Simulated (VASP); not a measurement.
Here is a VASP 6.6.1 calculation.

File INCAR:

```
SYSTEM = Sr2Li3Mo
PREC     = Accurate       ! precision mode
ENCUT    = 520            ! plane-wave cutoff, eV
EDIFF    = 1E-7           ! SCF threshold, eV
ISMEAR   = 0              ! smearing method
SIGMA    = 0.1            ! smearing width, eV
LREAL    = .False.        ! projectors in reciprocal space
LASPH    = .True.         ! aspherical terms in the spheres
NELM     = 60             ! most SCF steps
ALGO     = Normal         ! electronic algorithm
ISIF     = 2              ! what is computed and relaxed
LWAVE    = .False.        ! write WAVECAR
LCHARG   = .False.        ! write CHGCAR
GGA      = PE             ! functional
NBANDS   = 30             ! bands
```

Contents of KPOINTS:

```
regular mesh
0
Gamma
  6 6 4
  0 0 0
```

The input POSCAR:

```
Sr2Li3Mo
1.0
    5.8138308841      0.0000000031      0.0000000000
   -2.9069154447      5.0349252374      0.0000000000
    0.0000000000      0.0000000000      5.8492919164
Li Sr Mo
3 2 1
Direct
    0.5000000000      0.0000000000      0.5000000000
    0.0000000000      0.5000000000      0.5000000000
    0.5000000000      0.5000000000      0.5000000000
    0.3333333333      0.6666666667      0.0000000000
    0.6666666667      0.3333333333      0.0000000000
    0.0000000000      0.0000000000      0.0000000000
```

Potentials or basis: VASP PAW PBE potentials, release 64 (Li_sv, Sr_sv, Mo_sv).

Command:

```bash
$ cat potpaw_PBE.64/Li_sv/POTCAR potpaw_PBE.64/Sr_sv/POTCAR potpaw_PBE.64/Mo_sv/POTCAR > POTCAR
$ mpirun -np 1 vasp_std > vasp.out
```

What does it give for the band gap on the k mesh?

Zero (an odd number of electrons rules out a gap without spin polarisation).

Run time: the PBE single point behind this (6 atoms in its input) took 2.5 min on one MPI rank of Intel Xeon 8481C. The host was shared with other jobs.
